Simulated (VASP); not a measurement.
# Br (I4/mmm) in VASP: a series of runs

Runs on Br. Level: PBEsol. Tasks: single point.

All numbers are computed with VASP 6.6.1; they aren't measurements. Logs are shortened: lines on timing, memory, paths and dates and some standing lists are left out, and cuts for length are marked.

## (1) The cell of the first run

The structure is tetragonal, space group I4/mmm (No. 139). Conventional cell: a = 2.812 Å, b = 2.812 Å, c = 7.170 Å, α = 90.00°, β = 90.00°, γ = 90.00°. Br (site symmetry 4/mmm) has 4 Br at 2.81 Å within 3.7 Å.

## (2) Single point, PBEsol

INCAR reads:

```
PREC = Accurate
ENCUT = 500
EDIFF = 1E-6
ISMEAR = -1
SIGMA = 0.15
LREAL = False
LASPH = True
NELM = 120
ALGO = Normal
ISIF = 2
LWAVE = False
LCHARG = False
GGA = PS
NBANDS = 10
GGA_COMPAT = False
```

KPOINTS reads:

```
Automatic mesh
0
Gamma
  10 10 10
```

POSCAR reads:

```
Br
1.0
   -1.4058046348      1.4058046348      3.5848894346
    1.4058046348     -1.4058046348      3.5848894346
    1.4058046348      1.4058046348     -3.5848894346
Br
1
Direct
    0.0000000000      0.0000000000      0.0000000000
```

Potentials or basis: VASP PAW PBE potentials, release 64 (Br).

The run is started by

```sh
$ cat potpaw_PBE.64/Br/POTCAR > POTCAR
$ mpirun -np 1 vasp_std > vasp.out
```

OUTCAR:

```text
PREC = Accurate
   ENCUT = 500
   EDIFF = 1E-6
   ISMEAR = -1
   LREAL = False
   LASPH = True
   NELM = 120
   ISIF = 2
   GGA = PS

 ion  position               nearest neighbor table
   1  0.000  0.000  0.000-

  LATTYP: Found a body centered tetragonal cell.
 ALAT       =     2.8116092696
 C/A-ratio  =     2.5500623243

  Lattice vectors:

 A1 = (  -1.4058046348,   1.4058046348,   3.5848894346)
 A2 = (   1.4058046348,  -1.4058046348,   3.5848894346)
 A3 = (   1.4058046348,   1.4058046348,  -3.5848894346)

Analysis of symmetry for initial positions (statically):
=====================================================================
 Subroutine PRICEL returns:
 Original cell was already a primitive cell.

 Routine SETGRP: Setting up the symmetry group for a
 body centered tetragonal supercell.

 Subroutine GETGRP returns: Found 16 space group operations
 (whereof 16 operations were pure point group operations)
 out of a pool of 16 trial point group operations.

The static configuration has the point symmetry D_4h.

Analysis of symmetry for dynamics (positions and initial velocities):
=====================================================================
 Subroutine PRICEL returns:
 Original cell was already a primitive cell.

 Routine SETGRP: Setting up the symmetry group for a
 body centered tetragonal supercell.

 Subroutine GETGRP returns: Found 16 space group operations
 (whereof 16 operations were pure point group operations)
 out of a pool of 16 trial point group operations.

The dynamic configuration has the point symmetry D_4h.

 Subroutine INISYM returns: Found 16 space group operations
 (whereof 16 operations are pure point group operations),
 and found     1 'primitive' translations

----------------------------------------------------------------------------------------

                                     Primitive cell

  volume of cell :      28.3391

  direct lattice vectors                    reciprocal lattice vectors
    -1.405804635  1.405804635  3.584889435     0.000000000  0.355668197  0.139474315
     1.405804635 -1.405804635  3.584889435     0.355668197  0.000000000  0.139474315
     1.405804635  1.405804635 -3.584889435     0.355668197  0.355668197  0.000000000

  length of vectors
     4.099268911  4.099268911  4.099268911     0.382037892  0.382037892  0.502990788

  position of ions in fractional coordinates (direct lattice)
[... 80 lines left out ...]
   NSW    =      0    number of steps for IOM
   IBRION =     -1    ionic relax: 0-MD 1-quasi-New 2-CG
   NFREE  =      0    steps in history (QN), initial steepest desc. (CG)
   ISIF   =      2    stress and relaxation
   ISYM   =      2    0-nonsym 1-usesym 2-fastsym
   POTIM  = 0.5000    time-step for ionic-motion
   TEBEG  =    0.0;   TEEND  =   0.0 temperature during run
   PSTRESS=    0.0 pullay stress
   NELECT =       7.0000    total number of electrons
   NUPDOWN=      -1.0000    fix difference up-down
   EMIN   =  10.00;   EMAX   =-10.00  energy-range for DOS
   EFERMI =   0.00;   METHOD = LEGACY
   ISMEAR =    -1;   SIGMA  =   0.15  broadening in eV -4-tet -1-fermi 0-gaus
   EFERMI_NEDOS =   21; number of points for ismear=-14 and -15
   IALGO  =     38    algorithm
   IMIX   =      4    mixing-type and parameters
     AMIX     =   0.40;   BMIX     =  1.00
     AMIX_MAG =   1.60;   BMIX_MAG =  1.00
  volume/ion in A,a.u.               =      28.34       191.24
  Fermi-wavevector in a.u.,A,eV,Ry     =   1.027178  1.941085 14.355428  1.055094
  Thomas-Fermi vector in A             =   2.161109
   LORBIT       =      0    0 simple, 1 ext, 2 COOP (PROOUT), +10 PAW based schemes
   GGA     = PS    functional components
   LHFCALC =     F    Hartree Fock is set to
   AEXX    =    0.0000 exact exchange contribution
   IVDW    =     0    specifies the selected vdW correction
   LEPSILON=     F    determine dielectric tensor
   LRPA    =     F    only Hartree local field effects (RPA)
 non-spin polarized calculation
  energy-cutoff  :      500.00
  volume of cell :       28.34
 maximum number of plane-waves:       737
 NGX is ok and might be reduce to    30

 number of electron       6.9999999 magnetization

 Free energy of the ion-electron system (eV)
  ---------------------------------------------------
  ext. energy  EPLUGINS =         0.00000000
  ---------------------------------------------------
  free energy    TOTEN  =        -1.72902715 eV

  energy without entropy =       -1.68989023  energy(sigma->0) =       -1.70945869

 E-fermi :   1.6876     XC(G=0):  -8.9318

 val. band max:        1.6630606538   @ k =   0.1000   0.1000   0.0000
 cond. band min:       1.6898305654   @ k =   0.1000   0.1000   0.0000
 fundamental gap:      0.0267699116
 Fermi energy:         1.6876343170

 k-point     1 :       0.0000    0.0000    0.0000
  band No.  band energies     occupation
      1     -14.9072      2.00000
      2      -0.8799      2.00000
      3       2.6503      0.00326
      4       2.6503      0.00326
      5       6.6986      0.00000
      6      11.3338      0.00000
      7      11.8792      0.00000
      8      17.6427      0.00000
      9      17.6427      0.00000
     10      18.0190      0.00000
[... 287 lines left out ...]
 k-point    24 :       0.4000    0.3000    0.0000
  band No.  band energies     occupation
      1     -12.3467      2.00000
      2      -3.0972      2.00000
      3      -1.2566      2.00000
      4       0.0391      1.99997
      5       9.2635      0.00000
      6       9.8105      0.00000
      7      13.4118      0.00000
      8      16.2044      0.00000
      9      18.4411      0.00000
     10      19.9309      0.00000

 [... further k-points ...]

------------------------ aborting loop because EDIFF is reached ----------------------------------------

  FORCE on cell =-STRESS in cart. coord.  units (eV):
  Direction    XX          YY          ZZ          XY          YZ          ZX
  --------------------------------------------------------------------------------------
  -------------------------------------------------------------------------------------
  Total        0.0880720      0.0880720      0.0224974      0.0000000      0.0000000      0.0000000
  in kB        4.9792369      4.9792369      1.2719106      0.0000000      0.0000000      0.0000000
  external PRESSURE =       3.7434615 kB  Pullay stress =       0.0000000 kB

 VOLUME and BASIS-vectors are now :
 -----------------------------------------------------------------------------
  energy-cutoff  :      500.00
  volume of cell :       28.34
      direct lattice vectors                 reciprocal lattice vectors
    -1.405804635  1.405804635  3.584889435     0.000000000  0.355668197  0.139474315
     1.405804635 -1.405804635  3.584889435     0.355668197  0.000000000  0.139474315
     1.405804635  1.405804635 -3.584889435     0.355668197  0.355668197  0.000000000

 POSITION                                       TOTAL-FORCE (eV/Angst)
 -----------------------------------------------------------------------------------
      0.00000      0.00000      0.00000         0.000000      0.000000      0.000000
 -----------------------------------------------------------------------------------
    total drift:                                0.000000      0.000000     -0.000000

  FREE ENERGIE OF THE ION-ELECTRON SYSTEM (eV)
  ---------------------------------------------------
  free  energy   TOTEN  =        -1.7290271543 eV

  energy  without entropy=       -1.6898902260  energy(sigma->0) =       -1.70945869
```

OSZICAR:

```text
N       E                     dE             d eps       ncg     rms          rms(c)
DAV:   1     0.197831727175E+02    0.19783E+02   -0.27928E+03  2040   0.515E+02
DAV:   2    -0.992523385331E+00   -0.20776E+02   -0.20282E+02  2718   0.950E+01
DAV:   3    -0.177025458735E+01   -0.77773E+00   -0.77155E+00  2474   0.172E+01
DAV:   4    -0.177272305914E+01   -0.24685E-02   -0.24682E-02  2586   0.117E+00
DAV:   5    -0.177273020465E+01   -0.71455E-05   -0.71456E-05  2492   0.576E-02    0.705E+00
DAV:   6    -0.174196139505E+01    0.30769E-01   -0.19828E-02  2274   0.774E-01    0.430E+00
DAV:   7    -0.172917438224E+01    0.12787E-01   -0.39627E-02  2262   0.112E+00    0.144E-01
DAV:   8    -0.172902488522E+01    0.14950E-03   -0.12402E-03  2232   0.220E-01    0.554E-02
DAV:   9    -0.172902590600E+01   -0.10208E-05   -0.13384E-05  2560   0.262E-02    0.742E-03
DAV:  10    -0.172902703259E+01   -0.11266E-05   -0.24750E-06  2298   0.966E-03    0.726E-03
DAV:  11    -0.172902715434E+01   -0.12176E-06   -0.16933E-07  1206   0.251E-03
   1 F= -.17290272E+01 E0= -.17094587E+01  d E =-.391369E-01
```

Wall time 32 s (1 thread of AMD EPYC (Zen 3), shared host); peak memory 0.15 GiB.

What came out:

```yaml
Free_energy: -1.7290 eV
Pressure: 0.4 GPa
Band_gap_on_the_k_mesh: zero (an odd number of electrons rules out a gap without spin polarisation)
```

Levels at points of the mesh, in eV from the Fermi level:
```csv
k point,band 1,band 2,band 3,band 4,band 5,band 6
"(0.00, 0.00, 0.00)",-16.59,-2.57,0.96,0.96,5.01,9.65
"(0.50, 0.00, 0.00)",-14.80,-6.23,-2.07,1.94,5.96,12.03
"(0.50, 0.50, 0.00)",-13.16,-4.78,-4.50,-0.70,5.04,8.06
"(0.50, 0.50, 0.50)",-16.35,-4.80,0.80,0.80,9.13,9.24
```

Caveat: the PAW data sets were made with another functional, which shifts forces and pressure a little; an odd number of electrons without spin polarisation forces a metal; a magnetic or distorted state may lie lower.

(Part 1 of 2 ends here.)

The gap in the log of VASP goes by the Fermi energy; the results here count the filled bands.